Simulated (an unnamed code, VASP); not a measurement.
## One calculation of SnO2, two programs

The input INCAR:

```
SYSTEM = SnO2
  PREC = Accurate
  ENCUT = 600
  EDIFF = 1E-6
  ISMEAR = 0
  SIGMA = 0.02
  LREAL = .False.
  LASPH = .True.
  NELM = 120
  ALGO = Normal
  ISIF = 2
  LWAVE = .False.
  LCHARG = .False.
  GGA = PE
  NBANDS = 64
  GGA_COMPAT = .False.
```

KPOINTS

```
regular mesh
0
Gamma
  6 6 6
  0 0 0
```

The input POSCAR:

```
SnO2
1.0
    4.7703709629      0.0000000000      0.0000000000
    0.0000000000      5.7987374624      0.0000000000
    0.0000000000      0.0000000000      5.2866548665
Sn O
4 8
Direct
    0.5000000000      0.6659081284      0.7500000000
    0.0000000000      0.8340918716      0.2500000000
    0.5000000000      0.3340918716      0.2500000000
    0.0000000000      0.1659081284      0.7500000000
    0.7309504404      0.6061242574      0.0777985046
    0.2309504404      0.8938757426      0.9222014954
    0.7690495596      0.8938757426      0.5777985046
    0.2690495596      0.6061242574      0.4222014954
    0.7309504404      0.3938757426      0.5777985046
    0.2309504404      0.1061242574      0.4222014954
    0.7690495596      0.1061242574      0.0777985046
    0.2690495596      0.3938757426      0.9222014954
```

Input for the unnamed code:

```yaml
crystal:
  lattice:
    - [4.7703709629, 0.0, 0.0]
    - [0.0, 5.7987374624, 0.0]
    - [0.0, 0.0, 5.2866548665]
  atoms:
    - { symbol: Sn, position: [0.5, 0.6659081284, 0.75] }
    - { symbol: Sn, position: [0.0, 0.8340918716, 0.25] }
    - { symbol: Sn, position: [0.5, 0.3340918716, 0.25] }
    - { symbol: Sn, position: [0.0, 0.1659081284, 0.75] }
    - { symbol: O, position: [0.7309504404, 0.6061242574, 0.0777985046] }
    - { symbol: O, position: [0.2309504404, 0.8938757426, 0.9222014954] }
    - { symbol: O, position: [0.7690495596, 0.8938757426, 0.5777985046] }
    - { symbol: O, position: [0.2690495596, 0.6061242574, 0.4222014954] }
    - { symbol: O, position: [0.7309504404, 0.3938757426, 0.5777985046] }
    - { symbol: O, position: [0.2309504404, 0.1061242574, 0.4222014954] }
    - { symbol: O, position: [0.7690495596, 0.1061242574, 0.0777985046] }
    - { symbol: O, position: [0.2690495596, 0.3938757426, 0.9222014954] }
basis:
  ecutwfc: 420
kpoints:
  mp_grid: { grid: [6, 6, 6] }
  band_path: { path: [VBM, CBM], npoints: 2 }
hamiltonian:
  xc: pbe
scf:
  occupations: { method: gaussian, width: 0.02 }
output:
  forces: true
  stress: true
  eigenvalues: true
checkpoint:
  read: start.run
  write: ck
  compress: false
  write_wavefunctions: false
  write_every: 100000
```

Alike in both runs: task single point; functional PBE; k mesh 6 × 6 × 6; occupations gaussian, width 0.02 eV; no spin polarisation.

```csv
,VASP,unnamed code
version,VASP 6.6.1,unnamed code
potentials or method,"VASP PAW PBE potentials, release 64 (Sn_d, O)","scalar-relativistic, plane waves, PAW"
plane-wave cutoff (eV),600,420
valence electrons in the cell,104,104
```

VASP gave:

| Property | Result |
| --- | --- |
| gap on the k mesh at the Fermi level (eV) | 1.11 |
| least direct gap on the mesh (eV) | 1.12 |
| pressure (GPa) | 2.5 |
| traceless stress, the component that is largest in VASP (GPa) | 0.07 |
| rms of the force components (eV/Å) | 0.006 |

Question: What did the unnamed code give for the same quantities?

Answer: gap on the k mesh at the Fermi level (eV): 1.12; least direct gap on the mesh (eV): 1.13; pressure (GPa): 2.1; traceless stress, the component that is largest in VASP (GPa): -0.01; rms of the force components (eV/Å): 0.002.

Atom by atom the forces differ by 0.008 eV/Å (rms over components). With one functional, cell and mesh, what is left measures potentials, basis and numerics.

How long it took:

- unnamed code: 62 s of wall time on 2 threads of an Intel Xeon at 2.7 GHz, started by `dft run input.yaml --threads 2 --pin off --max-ram 5120MiB --backend cpu --events-out ev --progress --plain --runs-dir out`.

Each time is that of a single run on a shared host, so it is rough. A run may also have computed things that aren't shown. The unnamed code was a development build.
